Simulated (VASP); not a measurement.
Wanted: the native input for a VASP 6.6.1 run.

```yaml
Task: single point
Functional: PBE
Potentials_or_basis: VASP PAW PBE potentials, release 64 (Ti_sv, Si, B)
Cutoff: 520 eV
k_mesh: 2 × 2 × 2
Occupations: methfessel-paxton, width 0.1 eV
Spin: no spin polarisation
Dipole_correction: no
Further_INCAR_settings: LREAL = Auto; ALGO = Normal; EDIFF = 1e-06; NBANDS = 192
```

The structure of Ti16Si32B (a cell with a defect) lies in POSCAR:

```
Ti16Si32B
1.0
    4.8081252100      8.2721766700      0.0000000000
    4.8081252100     -8.2721766700      0.0000000000
   -4.8081252100      0.0000000000     -8.5559772500
Ti Si B
16 32 1
Direct
    0.2525265093      0.2530968549     -0.0030370581
    0.3771792983      0.1273756393      0.2498777098
    0.2495357612      0.2591105084      0.4972330893
    0.3765947454      0.1288088141      0.7506444690
    0.2521240165      0.7543701804      0.0008273748
    0.3723058791      0.6237733082      0.2537647000
    0.2502966536      0.7450445493      0.4972079607
    0.3789181746      0.6311398187      0.7552615921
    0.7469961141      0.2508626098     -0.0030488627
    0.8840096746      0.1370357829      0.2537070795
    0.7489682166      0.2529721609      0.5003583898
    0.8755070502      0.1277311931      0.7484233318
    0.7512596829      0.7534722807      0.0007586509
    0.8752846302      0.6295152178      0.2498735022
    0.7539410437      0.7543322346      0.5003074313
    0.8758232921      0.6280851112      0.7491539321
    0.4191608377      0.0847565919     -0.0005902306
    0.0844341251      0.4162060527     -0.0002515201
    0.0315597044      0.4682909475      0.2308339471
    0.2017516043      0.2695757118      0.2308381547
    0.4172779824      0.0847750500      0.5002924710
    0.0649913881      0.4191963474      0.5211803246
    0.0384170716      0.4589462913      0.7608535892
    0.2067658451      0.2979157358      0.7485820512
    0.4179396655      0.5856914019      0.0024339709
    0.0837481848      0.9197970600     -0.0009493948
    0.0423425898      0.9584002735      0.2501109970
    0.2103677147      0.7987296652      0.2501111138
    0.4586487758      0.6085916565      0.5210593565
    0.0855289980      0.9224753395      0.5002844064
    0.0468036197      0.9612435914      0.7503353284
    0.2094798740      0.7951271822      0.7497407733
    0.9178892683      0.0905579294     -0.0002888039
    0.5828686815      0.4216102784     -0.0005930357
    0.5446446706      0.4603368725      0.2487605960
    0.7067092663      0.2954470150      0.2488337612
    0.9184358153      0.0830532702      0.4995031982
    0.5821184243      0.4205556274      0.4986297737
    0.5428826316      0.4615823854      0.7497012688
    0.7060662267      0.2961331299      0.7503009665
    0.9179921266      0.5862882584     -0.0009225130
    0.5870187128      0.9237085722      0.0024785012
    0.5453840665      0.9595529288      0.2502157191
    0.7073883043      0.7976449598      0.2501485146
    0.9190574737      0.5851389526      0.4987115879
    0.5836556479      0.9234361086      0.4995549749
    0.5443549436      0.9576546271      0.7485874276
    0.7248852469      0.8089004980      0.7607405688
    0.1936890252      0.4460117309      0.3849702850
```

The input as run:

INCAR

```
SYSTEM = Ti16Si32B
ALGO = Normal
EDIFF = 1E-6
ENCUT = 520
GGA = PE
ISIF = 2
ISMEAR = 1
LASPH = .True.
LCHARG = .False.
LREAL = Auto
LUSENCCL = .False.
LWAVE = .False.
NBANDS = 192
NELM = 100
PREC = Accurate
SIGMA = 0.1
```

KPOINTS

```
k-points
0
Gamma
  2 2 2
  0 0 0
```

Potentials or basis: VASP PAW PBE potentials, release 64 (Ti_sv, Si, B).

Run with:

```sh
$ cat potpaw_PBE.64/Ti_sv/POTCAR potpaw_PBE.64/Si/POTCAR potpaw_PBE.64/B/POTCAR > POTCAR
$ mpirun -np 1 vasp_std > vasp.out
```

It gave:

```json
{
  "Pressure": "1.0 GPa",
  "Largest force": "0.016 eV/Å",
  "Band gap on the k mesh": "zero (an odd number of electrons rules out a gap without spin polarisation)"
}
```

Caveat: the k points lie up to 0.42 Å⁻¹ apart, too coarse for converged energies and pressures of a metal; an odd number of electrons without spin polarisation forces a metal; a magnetic or distorted state may lie lower.

Wall time 5.2 min on 1 × NVIDIA H100 80GB with 1 thread of AMD EPYC 7R13 Processor (Zen 3), with other jobs on the host, peak memory 2 GiB.
